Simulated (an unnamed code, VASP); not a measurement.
# Ga2O3: VASP beside the unnamed code

Contents of INCAR:

```
SYSTEM = Ga2O3
PREC     = Accurate       ! precision mode
ENCUT    = 600            ! plane-wave cutoff, eV
EDIFF    = 1E-6           ! SCF threshold, eV
ISMEAR   = -1             ! smearing method
SIGMA    = 0.05           ! smearing width, eV
LREAL    = .FALSE.        ! projectors in reciprocal space
LASPH    = .TRUE.         ! aspherical terms in the spheres
NELM     = 120            ! most SCF steps
ALGO     = Normal         ! electronic algorithm
ISIF     = 2              ! what is computed and relaxed
LWAVE    = .FALSE.        ! write WAVECAR
LCHARG   = .FALSE.        ! write CHGCAR
GGA      = PE             ! functional
NBANDS   = 55             ! bands
GGA_COMPAT= .FALSE.
```

File KPOINTS:

```
Automatic mesh
0
G
  4 4 4
  0 0 0
```

Contents of POSCAR:

```
Ga2O3
1.0
    2.4912496600      1.4383236600      4.4776700000
   -2.4912496600      1.4383236600      4.4776700000
    0.0000000000     -2.8766473200      4.4776700000
Ga O
4 6
Direct
    0.3275383300      0.3730255000      0.4339260900
    0.1226850000      0.1996506100      0.1309869800
    0.6575711600      0.6681613400      0.6067828300
    0.8117986800      0.8606050300      0.8644208700
    0.5719675800      0.9374977000      0.2597667500
    0.2931015800      0.5446146900      0.8991745800
    0.9691647800      0.1972850700      0.5753189600
    0.4882741500      0.0028275800      0.7620414600
    0.7493726300      0.4250905300      0.0293894900
    0.0085261100      0.7912419500      0.4381919900
```

input.yaml

```yaml
crystal:
  lattice:
    - [2.49124966, 1.43832366, 4.47767]
    - [-2.49124966, 1.43832366, 4.47767]
    - [0.0, -2.87664732, 4.47767]
  atoms:
    - { symbol: Ga, position: [0.32753833, 0.3730255, 0.43392609] }
    - { symbol: Ga, position: [0.122685, 0.19965061, 0.13098698] }
    - { symbol: Ga, position: [0.65757116, 0.66816134, 0.60678283] }
    - { symbol: Ga, position: [0.81179868, 0.86060503, 0.86442087] }
    - { symbol: O, position: [0.57196758, 0.9374977, 0.25976675] }
    - { symbol: O, position: [0.29310158, 0.54461469, 0.89917458] }
    - { symbol: O, position: [0.96916478, 0.19728507, 0.57531896] }
    - { symbol: O, position: [0.48827415, 0.00282758, 0.76204146] }
    - { symbol: O, position: [0.74937263, 0.42509053, 0.02938949] }
    - { symbol: O, position: [0.00852611, 0.79124195, 0.43819199] }
hamiltonian:
  xc: pbe
  pseudopotentials: { kind: paw }
kpoints:
  mp_grid: { grid: [4, 4, 4] }
scf:
  occupations: { method: fermi_dirac, width: 0.05 }
output:
  forces: true
  stress: true
  eigenvalues: true
  write_density: true
  write_potential: true
  elf: true
  volumetric_format: npy
```

Alike in both runs: task single point; functional PBE; k mesh 4 × 4 × 4; occupations fermi-dirac, width 0.05 eV; no spin polarisation.

|  | VASP | unnamed code |
| --- | --- | --- |
| version | VASP 6.6.1 | unnamed code |
| potentials or method | VASP PAW PBE potentials, release 64 (Ga_d, O) | unnamed-code PAW |
| plane-wave cutoff (eV) | 600 | 420 |
| valence electrons in the cell | 88 | 88 |

|  | VASP | unnamed code | unnamed code less VASP |
| --- | --- | --- | --- |
| gap on the k mesh at the Fermi level (eV) | 1.80 | 1.82 | +0.016 |
| least direct gap on the mesh (eV) | 1.80 | 1.82 | +0.016 |
| pressure (GPa) | 21.4 | 20.9 | -0.45 |
| traceless stress, the component that is largest in VASP (GPa) | 8.64 | 8.78 | +0.130 |
| rms of the force components (eV/Å) | 2.382 | 2.390 | +0.0075 |

Atom by atom the forces differ by 0.027 eV/Å (rms over components).

Cost of the runs:

- unnamed code: 14 s of wall time on 4 threads of an Intel Xeon at 2.5 GHz (Skylake/Cascade Lake), started by `dft run input.yaml --threads 4 --pin off --max-ram 11264MiB --backend cpu --events-out ev --progress --plain --runs-dir out`.

Each run was timed once on a shared host, so it is rough. A run may also have computed things that aren't shown. The unnamed code was a development build.
